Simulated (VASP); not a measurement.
# Cr (Im-3m) in VASP: notebook

Runs on Cr. Level: RPBE. Tasks: single point.

All numbers are computed with VASP 6.6.1; they aren't measurements. Logs are shortened: lines on timing, memory, paths and dates and some standing lists are left out, and cuts for length are marked.

**1. The cell of the first run**

The structure is cubic, space group Im-3m (No. 229). Conventional cell: a = 2.749 Å, b = 2.749 Å, c = 2.749 Å, α = 90.00°, β = 90.00°, γ = 90.00°. Cr (site symmetry m-3m) has 14 Cr at 2.38 to 2.75 Å within 3.1 Å.

**2. Single point, RPBE (volume scaled by 0.88)**

Input file INCAR:

```
PREC     = Accurate       # precision mode
ENCUT    = 520            # plane-wave cutoff, eV
EDIFF    = 1E-6           # SCF threshold, eV
ISMEAR   = -1             # smearing method
SIGMA    = 0.1            # smearing width, eV
LREAL    = F              # projectors in reciprocal space
LASPH    = T              # aspherical terms in the spheres
NELM     = 60             # most SCF steps
ALGO     = Normal         # electronic algorithm
ISIF     = 2              # what is computed and relaxed
LWAVE    = F              # write WAVECAR
LCHARG   = F              # write CHGCAR
GGA      = RP             # functional
NBANDS   = 12             # bands
```

Input file KPOINTS:

```
Automatic mesh
0
Gamma
  25 25 25
```

Input file POSCAR:

```
Cr
1.0
   -1.3743260120      1.3743260120      1.3743260120
    1.3743260120     -1.3743260120      1.3743260120
    1.3743260120      1.3743260120     -1.3743260120
Cr
1
Direct
    0.0000000000      0.0000000000      0.0000000000
```

Potentials or basis: VASP PAW PBE potentials, release 64 (Cr_pv).

Run with:

```
$ cat potpaw_PBE.64/Cr_pv/POTCAR > POTCAR
$ mpirun -np 1 vasp_std > vasp.out
```

OUTCAR:

```text
PREC = Accurate
   ENCUT = 520
   EDIFF = 1E-6
   ISMEAR = -1
   LREAL = F
   LASPH = T
   NELM = 60
   ISIF = 2
   GGA = RP

 ion  position               nearest neighbor table
   1  0.000  0.000  0.000-

  LATTYP: Found a body centered cubic cell.
 ALAT       =     2.7486520240

  Lattice vectors:

 A1 = (  -1.3743260120,   1.3743260120,   1.3743260120)
 A2 = (   1.3743260120,  -1.3743260120,   1.3743260120)
 A3 = (   1.3743260120,   1.3743260120,  -1.3743260120)

Analysis of symmetry for initial positions (statically):
=====================================================================
 Subroutine PRICEL returns:
 Original cell was already a primitive cell.

 Routine SETGRP: Setting up the symmetry group for a
 body centered cubic supercell.

 Subroutine GETGRP returns: Found 48 space group operations
[... 9 lines left out ...]

 Routine SETGRP: Setting up the symmetry group for a
 body centered cubic supercell.

 Subroutine GETGRP returns: Found 48 space group operations
[... 11 lines left out ...]
                                     Primitive cell

  volume of cell :      10.3832

  direct lattice vectors                    reciprocal lattice vectors
    -1.374326012  1.374326012  1.374326012     0.000000000  0.363814696  0.363814696
     1.374326012 -1.374326012  1.374326012     0.363814696  0.000000000  0.363814696
     1.374326012  1.374326012 -1.374326012     0.363814696  0.363814696  0.000000000

  length of vectors
     2.380402479  2.380402479  2.380402479     0.514511677  0.514511677  0.514511677

  position of ions in fractional coordinates (direct lattice)
     0.000000000  0.000000000  0.000000000

  ion indices of the primitive-cell ions
   primitive index   ion index
                 1           1

----------------------------------------------------------------------------------------

 KPOINTS: Automatic mesh

Automatic generation of k-mesh.
 Grid dimensions read from file:
 generate k-points for:   25   25   25

 Generating k-lattice:

  Cartesian coordinates                     Fractional coordinates (reciprocal lattice)
     0.000000000  0.014552588  0.014552588     0.040000000  0.000000000  0.000000000
     0.014552588  0.000000000  0.014552588     0.000000000  0.040000000  0.000000000
     0.014552588  0.014552588  0.000000000     0.000000000  0.000000000  0.040000000

  Length of vectors
     0.020580467  0.020580467  0.020580467

  Shift w.r.t. Gamma in fractional coordinates (k-lattice)
     0.000000000  0.000000000  0.000000000

 Subroutine IBZKPT returns following result:
 ===========================================

 Found    455 irreducible k-points:

 Following reciprocal coordinates:
            Coordinates               Weight
  0.000000  0.000000  0.000000      1.000000
  0.040000  0.000000  0.000000     12.000000
  0.080000  0.000000  0.000000     12.000000
  0.120000  0.000000  0.000000     12.000000
  0.160000  0.000000  0.000000     12.000000
  0.200000  0.000000  0.000000     12.000000
[... 16 lines left out ...]
  0.400000  0.040000 -0.000000     48.000000
  0.440000  0.040000 -0.000000     48.000000
 [... further k-points ...]
   k-points           NKPTS =    455   k-points in BZ     NKDIM =    455   number of bands    NBANDS=     12
   number of dos      NEDOS =    301   number of ions     NIONS =      1
   total plane-waves  NPLWV =   5832
   dimension x,y,z NGX =    18 NGY =   18 NGZ =   18
   dimension x,y,z NGXF=    36 NGYF=   36 NGZF=   36
   ions per type =               1
   NGX,Y,Z   is equivalent  to a cutoff of  12.57, 12.57, 12.57 a.u.
   NGXF,Y,Z  is equivalent  to a cutoff of  25.14, 25.14, 25.14 a.u.
 SYSTEM =  unknown system
   PREC   = accura    normal or accurate (medium, high low for compatibility)
   ISTART =      0    job   : 0-new  1-cont  2-samecut
   ICHARG =      2    charge: 1-file 2-atom 10-const
   ISPIN  =      1    spin polarized calculation?
   LNONCOLLINEAR =      F non collinear calculations
   LSORBIT =      F    spin-orbit coupling
   LASPH  =      T    aspherical Exc in radial PAW
   ENCUT  =  520.0 eV  38.22 Ry    6.18 a.u.   4.43  4.43  4.43*2*pi/ulx,y,z
   NELM   =     60;   NELMIN=  2; NELMDL= -5     # of ELM steps
   EDIFF  = 0.1E-05   stopping-criterion for ELM
   LREAL  =      F    real-space projection
   EDIFFG = 0.1E-04   stopping-criterion for IOM
   NSW    =      0    number of steps for IOM
   IBRION =     -1    ionic relax: 0-MD 1-quasi-New 2-CG
   NFREE  =      0    steps in history (QN), initial steepest desc. (CG)
   ISIF   =      2    stress and relaxation
   ISYM   =      2    0-nonsym 1-usesym 2-fastsym
   POTIM  = 0.5000    time-step for ionic-motion
   TEBEG  =    0.0;   TEEND  =   0.0 temperature during run
   PSTRESS=    0.0 pullay stress
   NELECT =      12.0000    total number of electrons
   NUPDOWN=      -1.0000    fix difference up-down
   EMIN   =  10.00;   EMAX   =-10.00  energy-range for DOS
   EFERMI =   0.00;   METHOD = LEGACY
   ISMEAR =    -1;   SIGMA  =   0.10  broadening in eV -4-tet -1-fermi 0-gaus
   EFERMI_NEDOS =   21; number of points for ismear=-14 and -15
   IALGO  =     38    algorithm
   IMIX   =      4    mixing-type and parameters
     AMIX     =   0.40;   BMIX     =  1.00
     AMIX_MAG =   1.60;   BMIX_MAG =  1.00
  volume/ion in A,a.u.               =      10.38        70.07
  Fermi-wavevector in a.u.,A,eV,Ry     =   1.718009  3.246567 40.158352  2.951556
  Thomas-Fermi vector in A             =   2.794902
   LORBIT       =      0    0 simple, 1 ext, 2 COOP (PROOUT), +10 PAW based schemes
   GGA     = RP    functional components
   LHFCALC =     F    Hartree Fock is set to
   AEXX    =    0.0000 exact exchange contribution
   IVDW    =     0    specifies the selected vdW correction
   LEPSILON=     F    determine dielectric tensor
   LRPA    =     F    only Hartree local field effects (RPA)
 non-spin polarized calculation
  energy-cutoff  :      520.00
  volume of cell :       10.38
 maximum number of plane-waves:       321
 NGX is ok and might be reduce to    18
   NGX =  9   NGY =  9   NGZ =  9

 number of electron      11.9999997 magnetization

 Free energy of the ion-electron system (eV)
  ---------------------------------------------------
  ext. energy  EPLUGINS =         0.00000000
  ---------------------------------------------------
  free energy    TOTEN  =        -8.84223420 eV

  energy without entropy =       -8.81972531  energy(sigma->0) =       -8.83097976

 E-fermi :  12.6990     XC(G=0): -14.1923

 val. band max:       12.6963807922   @ k =   0.1200   0.0400   0.0400
 cond. band min:      12.7056720862   @ k =  -0.1600   0.1600   0.1200
 fundamental gap:      0.0092912939
 Fermi energy:        12.6989567522

 k-point     1 :       0.0000    0.0000    0.0000
  band No.  band energies     occupation
      1     -29.9516      2.00000
      2     -29.9516      2.00000
      3     -29.9516      2.00000
      4       4.4513      2.00000
      5      11.6245      1.99996
      6      11.6245      1.99996
      7      11.6245      1.99996
      8      13.9917      0.00000
      9      13.9917      0.00000
     10      19.9058      0.00000
     11      35.7963      0.00000
     12      35.7963      0.00000

 k-point     2 :       0.0400    0.0000    0.0000
  band No.  band energies     occupation
      1     -29.9727      2.00000
      2     -29.9578      2.00000
      3     -29.9517      2.00000
      4       4.5294      2.00000
      5      11.5920      1.99997
      6      11.6196      1.99996
      7      11.6798      1.99993
      8      13.9532      0.00001
      9      13.9938      0.00000
     10      19.9059      0.00000
     11      35.6649      0.00000
     12      35.7899      0.00000

 k-point     3 :       0.0800    0.0000    0.0000
  band No.  band energies     occupation
      1     -30.0346      2.00000
      2     -29.9763      2.00000
      3     -29.9523      2.00000
      4       4.7592      2.00000
      5      11.4977      1.99999
      6      11.5999      1.99997
      7      11.8438      1.99961
      8      13.8515      0.00002
      9      14.0007      0.00000
     10      19.9057      0.00000
     11      35.2710      0.00000
     12      35.7406      0.00000

 k-point     4 :       0.1200    0.0000    0.0000
  band No.  band energies     occupation
      1     -30.1327      2.00000
      2     -30.0057      2.00000
      3     -29.9531      2.00000
      4       5.1285      2.00000
      5      11.3499      2.00000
      6      11.5530      1.99998
      7      12.1109      1.99443
      8      13.7240      0.00007
      9      14.0141      0.00000
     10      19.9056      0.00000
     11      34.6164      0.00000
     12      35.5694      0.00000

 k-point     5 :       0.1600    0.0000    0.0000
  band No.  band energies     occupation
      1     -30.2599      2.00000
      2     -30.0440      2.00000
      3     -29.9543      2.00000
      4       5.6140      2.00000
      5      11.1613      2.00000
      6      11.4692      1.99999
      7      12.4715      1.81350
      8      13.6193      0.00020
      9      14.0360      0.00000
     10      19.9055      0.00000
     11      33.7058      0.00000
     12      35.1938      0.00000
[... 228 lines left out ...]
      1     -30.9385      2.00000
      2     -30.2568      2.00000
      3     -29.9686      2.00000
      4       7.7339      2.00000
      5      10.2086      2.00000
      6      11.8270      1.99967
      7      13.8034      0.00003
      8      14.3005      0.00000
      9      14.8577      0.00000
     10      19.9028      0.00000
     11      27.6091      0.00000
     12      31.8990      0.00000

 k-point    22 :       0.3600    0.0400    0.0000
  band No.  band energies     occupation
      1     -31.0544      2.00000
      2     -30.2951      2.00000
      3     -29.9699      2.00000
      4       7.8005      2.00000
      5      10.0514      2.00000
      6      12.4225      1.88148
      7      13.9183      0.00001
      8      14.3777      0.00000
      9      15.3614      0.00000
     10      19.9012      0.00000
     11      26.2392      0.00000
     12      31.3132      0.00000

 k-point    23 :       0.4000    0.0400   -0.0000
  band No.  band energies     occupation
      1     -31.1420      2.00000
      2     -30.3242      2.00000
      3     -29.9709      2.00000
      4       7.7821      2.00000
      5       9.9340      2.00000
      6      13.0382      0.06506
      7      13.9988      0.00000
      8      14.4782      0.00000
      9      15.7804      0.00000
     10      19.8990      0.00000
     11      25.0735      0.00000
     12      30.8717      0.00000

 k-point    24 :       0.4400    0.0400   -0.0000
  band No.  band energies     occupation
      1     -31.1965      2.00000
      2     -30.3424      2.00000
      3     -29.9715      2.00000
      4       7.7468      2.00000
      5       9.8615      2.00000
      6      13.4989      0.00067
      7      14.0192      0.00000
      8      14.5984      0.00000
      9      16.0680      0.00000
     10      19.8965      0.00000
     11      24.2599      0.00000
     12      30.5976      0.00000

 [... further k-points ...]
[... 5 lines left out ...]
  --------------------------------------------------------------------------------------
  -------------------------------------------------------------------------------------
  Total        2.5935719      2.5935719      2.5935719     -0.0000000     -0.0000000      0.0000000
  in kB      400.2023025    400.2023025    400.2023025     -0.0000000     -0.0000000      0.0000000
  external PRESSURE =     400.2023025 kB  Pullay stress =       0.0000000 kB

 VOLUME and BASIS-vectors are now :
 -----------------------------------------------------------------------------
  energy-cutoff  :      520.00
  volume of cell :       10.38
      direct lattice vectors                 reciprocal lattice vectors
    -1.374326012  1.374326012  1.374326012     0.000000000  0.363814696  0.363814696
     1.374326012 -1.374326012  1.374326012     0.363814696  0.000000000  0.363814696
     1.374326012  1.374326012 -1.374326012     0.363814696  0.363814696  0.000000000

 POSITION                                       TOTAL-FORCE (eV/Angst)
 -----------------------------------------------------------------------------------
      0.00000      0.00000      0.00000         0.000000     -0.000000     -0.000000
 -----------------------------------------------------------------------------------
    total drift:                                0.000000      0.000000      0.000000

  FREE ENERGIE OF THE ION-ELECTRON SYSTEM (eV)
  ---------------------------------------------------
  free  energy   TOTEN  =        -8.8422342041 eV

  energy  without entropy=       -8.8197253146  energy(sigma->0) =       -8.83097976
```

Wall time 22 s (1 thread of Intel Xeon 6975P-C (Granite Rapids), shared host); peak memory 0.16 GiB.

Results:

| Quantity | Value |
| --- | --- |
| Free energy | -8.8422 eV |
| Pressure | 40.0 GPa |
| Band gap on the k mesh | zero (band 6 reaches 15.46 eV, above the bottom of band 7 at 11.62 eV) |

Caveat: the cell differs from its parent crystal (volume scaled by 0.88); the PAW data sets were made with another functional, which shifts forces and pressure a little; the run has no spin polarisation.

**3. Single point, RPBE (volume scaled by 0.92)**

INCAR is that of step 2.

KPOINTS is that of step 2.

Input file POSCAR:

```
Cr
1.0
   -1.3948413651      1.3948413651      1.3948413651
    1.3948413651     -1.3948413651      1.3948413651
    1.3948413651      1.3948413651     -1.3948413651
Cr
1
Direct
    0.0000000000      0.0000000000      0.0000000000
```

Potentials or basis: VASP PAW PBE potentials, release 64 (Cr_pv).

Run with:

```
$ cat potpaw_PBE.64/Cr_pv/POTCAR > POTCAR
$ mpirun -np 1 vasp_std > vasp.out
```

It took 23 s on 1 thread of Intel Xeon 6975P-C (Granite Rapids), shared host; peak memory 0.16 GiB.

The run converged. Its results:

```
Free energy            : -8.9354 eV
Pressure               : 23.6 GPa
Band gap on the k mesh : zero (band 6 reaches 14.61 eV, above the bottom of band 7 at 11.01 eV)
```

Levels at points of the mesh, in eV from the Fermi level:
```
           k point  band 2  band 3  band 4  band 5  band 6  band 7  band 8  band 9  band 10  band 11
(0.00, 0.00, 0.00)  -42.72  -42.72   -8.10   -1.00   -1.00   -1.00    1.24    1.24     7.18    22.76
```

Caveat: the cell differs from its parent crystal (volume scaled by 0.92); the PAW data sets were made with another functional, which shifts forces and pressure a little; the run has no spin polarisation. Spin polarisation is off, so any magnetic state and its effect on volume and gap are missing.

**4. Single point, RPBE (volume scaled by 0.96)**

Input file INCAR:

```
ALGO = Normal
EDIFF = 1E-6
ENCUT = 520
GGA = RP
ISIF = 2
ISMEAR = -1
LASPH = T
LCHARG = F
LREAL = F
LWAVE = F
NBANDS = 12
NELM = 80
PREC = Accurate
SIGMA = 0.1
```

Input file KPOINTS:

```
k-points
0
Gamma
  25 25 25
```

Input file POSCAR:

```
Cr
1.0
   -1.4147703629      1.4147703629      1.4147703629
    1.4147703629     -1.4147703629      1.4147703629
    1.4147703629      1.4147703629     -1.4147703629
Cr
1
Direct
    0.0000000000      0.0000000000      0.0000000000
```

Run with:

```
$ cat potpaw_PBE.64/Cr_pv/POTCAR > POTCAR
$ mpirun -np 1 vasp_std > vasp.out
```

It took 22 s on 1 thread of Intel Xeon 6975P-C (Granite Rapids), shared host; peak memory 0.17 GiB.

It converged, with:

```
Free energy            : -8.9849 eV
Pressure               : 10.3 GPa
Band gap on the k mesh : zero (band 6 reaches 13.82 eV, above the bottom of band 7 at 10.43 eV)
```

Levels at points of the mesh, in eV from the Fermi level:
| k point | band 3 | band 4 | band 5 | band 6 | band 7 | band 8 | band 9 | band 10 |
| --- | --- | --- | --- | --- | --- | --- | --- | --- |
| (0.00, 0.00, 0.00) | -42.77 | -7.94 | -0.94 | -0.94 | -0.94 | 1.18 | 1.18 | 7.16 |

Caveat: the cell differs from its parent crystal (volume scaled by 0.96); the PAW data sets were made with another functional, which shifts forces and pressure a little; the run has no spin polarisation. Spin polarisation is off, so any magnetic state and its effect on volume and gap are missing.

**5. Single point, RPBE**

This run uses another cell than the first one, of 11.80 Å³/atom, 1.136 times its volume.

Input file INCAR:

```
PREC = Accurate
ENCUT = 520
EDIFF = 1E-6
ISMEAR = -1
SIGMA = 0.1
LREAL = F
LASPH = T
NELM = 80
ALGO = Normal
ISIF = 2
LWAVE = F
LCHARG = F
GGA = RP
NBANDS = 12
```

Input file KPOINTS:

```
regular mesh
0
Gamma
  25 25 25
```

Input file POSCAR:

```
Cr
1.0
   -1.4341531874      1.4341531874      1.4341531874
    1.4341531874     -1.4341531874      1.4341531874
    1.4341531874      1.4341531874     -1.4341531874
Cr
1
Direct
    0.0000000000      0.0000000000      0.0000000000
```

Run with:

```
$ cat potpaw_PBE.64/Cr_pv/POTCAR > POTCAR
$ mpirun -np 1 vasp_std > vasp.out
```

Run time: 24 s. Hardware: 1 thread of Intel Xeon 6975P-C (Granite Rapids), shared host; peak memory 0.16 GiB.

Results (log left out):

```
Free energy            : -8.9990 eV
Pressure               : -0.4 GPa
Band gap on the k mesh : zero (band 6 reaches 13.10 eV, above the bottom of band 7 at 9.90 eV)
```

Levels at points of the mesh, in eV from the Fermi level:
```csv
k point,band 3,band 4,band 5,band 6,band 7,band 8,band 9,band 10
"(0.00, 0.00, 0.00)",-42.82,-7.79,-0.88,-0.88,-0.88,1.13,1.13,7.15
```

Caveat: the PAW data sets were made with another functional, which shifts forces and pressure a little; the run has no spin polarisation.

**6. Summary**

| cell | gap on the mesh (eV) | pressure (GPa) |
| --- | --- | --- |
| a = 2.380 Å, angles 109.5°, 1 atom | none | 40.0 |
| a = 2.416 Å, angles 109.5°, 1 atom | none | 23.6 |
| a = 2.450 Å, angles 109.5°, 1 atom | none | 10.3 |
| a = 2.484 Å, angles 109.5°, 1 atom | none | -0.4 |

Alike in all rows: task single point; level RPBE; potentials or basis VASP PAW PBE potentials, release 64 (Cr_pv); no spin polarisation; k mesh 25 × 25 × 25; cutoff (eV) 520; smearing fermi-dirac 0.1 eV.

Caveats: the PAW data sets were made with another functional, which shifts forces and pressure a little; the run has no spin polarisation.

Absolute energies hang on the potentials; compare differences alone.
